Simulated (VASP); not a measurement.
# Al3B2N (Cmmm) in VASP: a series of runs, part 2 of 2

VASP 6.6.1.

### 3 Single point, PBE

This run uses another cell than the first one, of 12.66 Å³/atom.

Input file INCAR:

```
SYSTEM = Al3B2N
ALGO = Normal
EDIFF = 1E-7
ENCUT = 520
GGA = PE
ISIF = 2
ISMEAR = 0
LASPH = .TRUE.
LCHARG = .FALSE.
LREAL = .FALSE.
LWAVE = .FALSE.
NBANDS = 19
NELM = 100
PREC = Accurate
SIGMA = 0.1
```

Input file KPOINTS:

```
k-points
0
G
  4 4 6
  0 0 0
```

Input file POSCAR:

```
Al3B2N
1.0
    3.4502733449     -3.5691082023      0.0000000000
    3.4502733449      3.5691082023      0.0000000000
    0.0000000000      0.0000000000      3.0840600163
Al B N
3 2 1
Direct
    0.0000000000      0.0000000000      0.0000000000
    0.5000000000      0.0000000000      0.5000000000
    0.0000000000      0.5000000000      0.5000000000
    0.3100407104      0.6899592896      0.0000000000
    0.6899592896      0.3100407104      0.0000000000
    0.5000000000      0.5000000000      0.0000000000
```

Potentials or basis: VASP PAW PBE potentials, release 64 (Al, B, N).

The run is started by

```console
cat potpaw_PBE.64/Al/POTCAR potpaw_PBE.64/B/POTCAR potpaw_PBE.64/N/POTCAR > POTCAR
mpirun -np 1 vasp_std > vasp.out
```

OUTCAR:

```text
SYSTEM = Al3B2N
   EDIFF = 1E-7
   ENCUT = 520
   GGA = PE
   ISIF = 2
   ISMEAR = 0
   LASPH = .TRUE.
   LREAL = .FALSE.
   NELM = 100
   PREC = Accurate

 ion  position               nearest neighbor table
   1  0.000  0.000  0.000-   4 2.21   5 2.21   2 2.92   3 2.92   2 2.92   3 2.92   3 2.92   3 2.92
                             2 2.92   2 2.92
   2  0.500  0.000  0.500-   4 2.35   5 2.35   4 2.35   5 2.35   1 2.92   1 2.92   1 2.92   1 2.92

   3  0.000  0.500  0.500-   4 2.35   5 2.35   4 2.35   5 2.35   1 2.92   1 2.92   1 2.92   1 2.92

   4  0.310  0.690  0.000-   6 1.36   1 2.21   3 2.35   2 2.35   2 2.35   3 2.35
[... 739 lines left out ...]
  -------------------------------------------------------------------------------------
  Total        0.0207426     -0.1664246      0.0102739     -0.0000000      0.0000000      0.0000000
  in kB        0.4375294     -3.5104440      0.2167094     -0.0000000      0.0000000      0.0000000
  external PRESSURE =      -0.9520684 kB  Pullay stress =       0.0000000 kB

 VOLUME and BASIS-vectors are now :
 -----------------------------------------------------------------------------
  energy-cutoff  :      520.00
  volume of cell :       75.96
      direct lattice vectors                 reciprocal lattice vectors
     3.450273345 -3.569108202  0.000000000     0.144916054 -0.140091018  0.000000000
     3.450273345  3.569108202  0.000000000     0.144916054  0.140091018  0.000000000
     0.000000000  0.000000000  3.084060016     0.000000000  0.000000000  0.324247905

 POSITION                                       TOTAL-FORCE (eV/Angst)
 -----------------------------------------------------------------------------------
      0.00000      0.00000      0.00000         0.000000      0.000000      0.000000
      1.72514     -1.78455      1.54203        -0.000000      0.000000      0.000000
      1.72514      1.78455      1.54203        -0.000000      0.000000      0.000000
      3.45027      1.35597      0.00000        -0.000000      0.011087     -0.000000
      3.45027     -1.35597      0.00000        -0.000000     -0.011087      0.000000
      3.45027      0.00000      0.00000        -0.000000      0.000000      0.000000
 -----------------------------------------------------------------------------------
    total drift:                                0.000000      0.000000     -0.000000

  FREE ENERGIE OF THE ION-ELECTRON SYSTEM (eV)
  ---------------------------------------------------
  free  energy   TOTEN  =       -31.5283375856 eV

  energy  without entropy=      -31.5211520973  energy(sigma->0) =      -31.52474484
```

OSZICAR:

```text
N       E                     dE             d eps       ncg     rms          rms(c)
DAV:   1     0.431988608563E+02    0.43199E+02   -0.80130E+03  1072   0.865E+02
DAV:   2    -0.298421980658E+02   -0.73041E+02   -0.69374E+02  1375   0.163E+02
DAV:   3    -0.349124447628E+02   -0.50702E+01   -0.50118E+01  1356   0.414E+01
DAV:   4    -0.349630010102E+02   -0.50556E-01   -0.50530E-01  1355   0.467E+00
DAV:   5    -0.349636249890E+02   -0.62398E-03   -0.62397E-03  1314   0.522E-01    0.950E+00
DAV:   6    -0.317991443660E+02    0.31645E+01   -0.10388E+01  1190   0.196E+01    0.474E+00
DAV:   7    -0.315735166468E+02    0.22563E+00   -0.15409E+00  1251   0.797E+00    0.251E+00
DAV:   8    -0.315347315538E+02    0.38785E-01   -0.17155E-01  1292   0.232E+00    0.102E+00
DAV:   9    -0.315295187417E+02    0.52128E-02   -0.29456E-02  1224   0.108E+00    0.297E-01
DAV:  10    -0.315282856196E+02    0.12331E-02   -0.37312E-03  1352   0.474E-01    0.981E-02
DAV:  11    -0.315283325431E+02   -0.46924E-04   -0.12884E-03  1182   0.194E-01    0.428E-02
DAV:  12    -0.315283374287E+02   -0.48856E-05   -0.28907E-05  1315   0.376E-02    0.129E-02
DAV:  13    -0.315283375770E+02   -0.14828E-06   -0.53013E-06  1209   0.131E-02    0.333E-03
DAV:  14    -0.315283375856E+02   -0.85454E-08   -0.49986E-07  1285   0.432E-03
   1 F= -.31528338E+02 E0= -.31524745E+02  d E =-.718549E-02
```

stdout:

```text
POSCAR found type information on POSCAR AlB N
 POSCAR found :  3 types and       6 ions
 scaLAPACK will be used
 LDA part: xc-table for (Slater+PW92), standard interpolation
 POSCAR, INCAR and KPOINTS ok, starting setup
 FFT: planning ... GRIDC
 FFT: planning ... GRID_SOFT
 FFT: planning ... GRID
 WAVECAR not read
 entering main loop
```

Run time: 21 s. Hardware: 1 thread of AMD EPYC 9R45 (Zen 5), shared host; peak memory 0.17 GiB.

Results:

```yaml
Free_energy: -31.5283 eV
Pressure: -0.1 GPa
Largest_force: 0.011 eV/Å
Band_gap_on_the_k_mesh: zero (bands 10 and 11 overlap by 2.28 eV)
```

Forces in eV/Å, atoms in the order of the input:
```
Al   0.000  0.000  0.000
Al   0.000  0.000  0.000
Al   0.000  0.000  0.000
B    0.000  0.011  0.000
B    0.000 -0.011  0.000
N    0.000  0.000  0.000
```

### 4 Relaxation of cell and atoms, PBE

Input file INCAR:

```
PREC = Accurate
ENCUT = 600
EDIFF = 1E-6
ISMEAR = 0
SIGMA = 0.1
LREAL = False
LASPH = True
NELM = 100
ALGO = Normal
ISIF = 3
LWAVE = False
LCHARG = False
GGA = PE
IBRION = 2
NSW = 90
EDIFFG = -0.04
```

Input file KPOINTS:

```
regular mesh
0
Gamma
  4 4 6
```

Input file POSCAR:

```
Al3B2N
1.0
    2.7305174500     -4.1638298700      0.0000000000
    2.7305174500      4.1638298700      0.0000000000
    0.0000000000      0.0000000000      2.7179483800
Al B N
3 2 1
Direct
    0.0000000000      0.0000000000      0.0000000000
    0.5000000000      0.0000000000      0.5000000000
    0.0000000000      0.5000000000      0.5000000000
    0.2156325000      0.7843675000      0.0000000000
    0.7843675000      0.2156325000      0.0000000000
    0.5000000000      0.5000000000      0.0000000000
```

The run is started by

```console
cat potpaw_PBE.64/Al/POTCAR potpaw_PBE.64/B/POTCAR potpaw_PBE.64/N/POTCAR > POTCAR
mpirun -np 1 vasp_std > vasp.out
```

Wall time 5.8 min (1 thread of AMD EPYC 9R45 (Zen 5), shared host); peak memory 0.18 GiB.

It converged, with:

```yaml
Free_energy: -31.5109 eV
Relaxed_volume: 12.62 Å³/atom
Relaxed_cell: a = 4.956 Å, b = 4.956 Å, c = 3.084 Å, α = 90.00°, β = 90.00°, γ = 91.90°
Space_group_after_relaxing_to_0.1_Å: Cmmm (No. 65)
Energy_gained_by_relaxing: 1425.9 meV/atom
Ionic_steps: 38
Pressure_after_relaxing: -0.1 GPa
Largest_force_after_relaxing: 0.027 eV/Å
Band_gap_on_the_k_mesh: zero (bands 10 and 11 overlap by 2.26 eV)
```

Forces on the atoms (eV/Å):
```
Al   0.000  0.000  0.000
Al   0.000  0.000  0.000
Al   0.000  0.000  0.000
B    0.000 -0.027  0.000
B    0.000  0.027  0.000
N    0.000  0.000  0.000
```

Stress tensor (GPa, compression positive):
```
-0.34  0.00  0.00
 0.00  0.03  0.00
 0.00  0.00 -0.06
```

The path:
| step | energy change (eV) | largest force (eV/Å) | pressure (GPa) | volume (Å³) |
| --- | --- | --- | --- | --- |
| 1 | 0.0000 | 3.5801 | 47.89 | 61.80 |
| 2 | -2.3697 | 0.3509 | -11.37 | 93.61 |
| 3 | -2.7952 | 0.8302 | -1.79 | 81.94 |
| 4 | -3.0854 | 1.2912 | -2.49 | 81.13 |
| 5 | -4.1005 | 3.4677 | -3.59 | 78.05 |
| 6 | -6.2828 | 5.6857 | 23.24 | 68.84 |
| 7 | -5.5694 | 7.5275 | -0.03 | 73.64 |
| 8 | -6.4130 | 8.1388 | 10.70 | 70.66 |
| 9 | -6.4034 | 7.6378 | 15.38 | 69.87 |
| 10 | -6.3530 | 7.3144 | 17.77 | 69.52 |
| 11 | -6.9796 | 5.3597 | 13.63 | 70.59 |
| 12 | -7.9699 | 1.0764 | 5.55 | 73.82 |
| 13 | -8.1061 | 0.4778 | 3.62 | 75.26 |
| 14 | -8.1213 | 1.2175 | 2.97 | 76.01 |
| 15 | -8.1700 | 0.3660 | 0.83 | 76.53 |
| 16 | -8.1862 | 0.4816 | -1.29 | 77.11 |
| 17 | -8.1863 | 0.4322 | -1.15 | 77.08 |
| 18 | -8.1966 | 0.3907 | -1.09 | 76.98 |
| 19 | -8.2247 | 0.2764 | -0.96 | 76.67 |
| 20 | -8.2594 | 0.0818 | -0.42 | 76.03 |
| 21 | -8.3003 | 0.0786 | 1.62 | 74.59 |
| 22 | -8.1932 | 0.4234 | 7.26 | 71.14 |
| 23 | -8.3458 | 0.2965 | 3.09 | 73.60 |
| 24 | -8.3618 | 0.2873 | 2.95 | 73.65 |
| 25 | -8.3934 | 0.2251 | 2.60 | 73.80 |
| 26 | -8.3794 | 0.0336 | 1.95 | 73.99 |
| 27 | -8.3981 | 0.1695 | 2.20 | 73.91 |
| 28 | -8.3996 | 0.2051 | 2.42 | 73.86 |
| 29 | -8.4203 | 0.2430 | 2.06 | 74.14 |
| 30 | -8.4741 | 0.3489 | 1.08 | 74.97 |
| 31 | -8.5319 | 0.5411 | -0.58 | 76.61 |
| 32 | -8.5353 | 0.5963 | -1.04 | 77.14 |
| 33 | -8.5470 | 0.0605 | -1.62 | 76.99 |
| 34 | -8.5478 | 0.1135 | -1.81 | 76.93 |
| 35 | -8.5545 | 0.0043 | -0.54 | 76.09 |
| 36 | -8.5549 | 0.0371 | -0.19 | 75.86 |
| 37 | -8.5549 | 0.0404 | -0.16 | 75.84 |
| 38 | -8.5552 | 0.0272 | -0.12 | 75.72 |

Final structure:
```
Al B N
1.0
     3.44582   -3.56223    0.00000
     3.44582    3.56223    0.00000
     0.00000    0.00000    3.08449
Al B N
3 2 1
Direct
  0.00000 0.00000 0.00000
  0.50000 0.00000 0.50000
  0.00000 0.50000 0.50000
  0.30960 0.69040 0.00000
  0.69040 0.30960 0.00000
  0.50000 0.50000 0.00000
```

Levels at points of the mesh, in eV from the Fermi level:
| k point | band 8 | band 9 | band 10 | band 11 | band 12 | band 13 |
| --- | --- | --- | --- | --- | --- | --- |
| (0.00, 0.00, 0.00) | -2.40 | -1.71 | 0.61 | 2.09 | 2.88 | 3.29 |
| (0.50, 0.00, 0.00) | -2.31 | -0.95 | -0.16 | 1.41 | 3.82 | 4.28 |
| (0.50, 0.50, 0.00) | -2.02 | -0.92 | 1.31 | 2.83 | 2.89 | 3.04 |
| (0.00, 0.00, 0.50) | -3.85 | -3.49 | -0.62 | 0.20 | 0.71 | 2.16 |
| (0.50, 0.00, 0.50) | -2.15 | -1.79 | -1.04 | -0.03 | 0.36 | 0.96 |
| (0.50, 0.50, 0.50) | -3.99 | -3.03 | -0.53 | 0.56 | 0.72 | 2.05 |

Caveat: the k points lie up to 0.34 Å⁻¹ apart in the final cell, too coarse for converged energies and pressures of a metal; the volume moved by over 15 % at a fixed basis, so the end points are rough.

### 5 The runs side by side

| task | cell | cutoff (eV) | gap on the mesh (eV) | pressure (GPa) | largest force (eV/Å) |
| --- | --- | --- | --- | --- | --- |
| single point | a = 4.979, b = 4.979, c = 2.718 Å, angles 90.0, 90.0, 113.5°, 6 atoms, atomic positions A | 520 | none | 47.9 | 3.58 |
| single point | a = 4.964, b = 4.964, c = 3.084 Å, angles 90.0, 90.0, 91.9°, 6 atoms, atomic positions B | 520 | none | -0.1 | 0.01 |
| relaxation of cell and atoms | relaxed from a = 4.979, b = 4.979, c = 2.718 Å, angles 90.0, 90.0, 113.5°, 6 atoms, atomic positions A | 600 | none | -0.1 | 0.03 |

Alike in all rows: level PBE; potentials or basis VASP PAW PBE potentials, release 64 (Al, B, N); no spin polarisation; k mesh 4 × 4 × 6; smearing gaussian 0.1 eV.

Caveats: some runs use coarse meshes; forces of over 1 eV/Å act on the atoms, so gaps and moduli don't describe the material at rest (at least some runs); the volume moved by over 15 % at a fixed basis, so the end points are rough (at least some runs).

Absolute energies hang on the potentials; compare differences alone.
